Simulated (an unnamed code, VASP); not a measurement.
## Sn2PbO3: VASP beside the unnamed code

```xyz
12
Lattice="3.9246 0.0000 0.0000 0.0000 3.9246 0.0000 0.0000 0.0000 15.8854" Properties=species:S:1:pos:R:3 pbc="T T T"
Sn    1.9623    0.0000    9.3043
Sn    0.0000    1.9623   11.5878
Sn    0.0000    1.9623    6.5811
Sn    1.9623    0.0000    4.2976
Pb    1.9623    0.0000   14.6465
Pb    0.0000    1.9623    1.2389
O     1.9623    1.9623   10.4465
O     0.0000    0.0000   10.4465
O     1.9623    1.9623    0.0000
O     0.0000    0.0000    0.0000
O     0.0000    0.0000    5.4389
O     1.9623    1.9623    5.4389
```

Alike in both runs: functional PBE; k mesh 8 × 8 × 2; occupations gaussian, width 0.02 eV; no spin polarisation.

The unnamed code relaxed the structure, and its values are those at the end. VASP's run is a single point on that final structure, the one shown.

|  | VASP | unnamed code |
| --- | --- | --- |
| version | VASP 6.6.1 | unnamed code |
| potentials or method | VASP PAW PBE potentials, release 64 (Sn_d, Pb_d, O) | scalar-relativistic, plane waves, PAW |
| plane-wave cutoff (eV) | 600 | 420 |
| valence electrons in the cell | 120 | 120 |

|  | VASP | unnamed code | unnamed code less VASP |
| --- | --- | --- | --- |
| gap on the k mesh at the Fermi level (eV) | 0.96 | 0.95 | -0.009 |
| least direct gap on the mesh (eV) | 1.62 | 1.66 | +0.043 |
| pressure (GPa) | 0.1 | 0.0 | -0.08 |
| rms of the force components (eV/Å) | 0.025 | 0.001 | -0.0239 |

Neither program's run includes spin-orbit coupling.

Cost of the runs:

- unnamed code: 6.4 min of wall time on 1 thread of an AMD EPYC 7R43 (Zen 3), started by `dft run input.yaml --threads 1 --pin off --max-ram 2560MiB --backend cpu --events-out ev --progress --plain --runs-dir out`.

Each run was timed once on a host shared with other jobs, which can slow it. The unnamed code's time covers its whole relaxation, of 13 steps. The unnamed code was a development build.
